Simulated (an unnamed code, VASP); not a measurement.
Two plane-wave programs on BN

```
CELL_PARAMETERS angstrom
0.00000 1.81300 1.78581
1.81300 0.00000 1.78581
1.81300 1.81300 0.00000
ATOMIC_POSITIONS crystal
B 0.00000 0.00000 0.00000
N 0.75000 0.75000 0.75000
```

Change from the starting cell: strain +0.000 along x and y, -0.015 along z, atoms carried along.

Alike in both runs: task single point; functional r2SCAN; k mesh 12 × 12 × 12; occupations gaussian, width 0.05 eV; no spin polarisation.

|  | VASP | unnamed code |
| --- | --- | --- |
| version | VASP 6.6.1 | unnamed code |
| potentials or method | VASP PAW PBE potentials, release 64 (B_h, N_h) | scalar-relativistic, plane waves, PAW |
| plane-wave cutoff (eV) | 1460 | 500 |
| valence electrons in the cell | 8 | 8 |

VASP gave:

```
gap on the k mesh at the Fermi level (eV)                     : 4.72
least direct gap on the mesh (eV)                             : 9.41
pressure (GPa)                                                : 0.2
traceless stress, the component that is largest in VASP (GPa) : 6.41
```

Problem. Estimate the unnamed code's values.

Solution. gap on the k mesh at the Fermi level (eV): 4.73; least direct gap on the mesh (eV): 9.43; pressure (GPa): 0.6; traceless stress, the component that is largest in VASP (GPa): 6.40.

VASP's potentials were made for PBE, not for r2SCAN.

Run times:

|  | VASP | unnamed code |
| --- | --- | --- |
| wall time | not given | 7.2 s |
| run on | 1 core | 1 thread |
| processor | Intel Xeon Platinum 8559C (Emerald Rapids) | Intel Xeon at 2.5 GHz (Skylake/Cascade Lake) |
| launch command | `mpirun -np 1 vasp_std > vasp.out` | `dft run input.yaml --threads 1 --pin off --max-ram 2560MiB --backend cpu --events-out ev --progress --plain --runs-dir out` |

Each time is that of a single run on a shared host, so it is rough. A run may also have computed things that aren't shown. The unnamed code was a development build. These times show the scale of the cost.
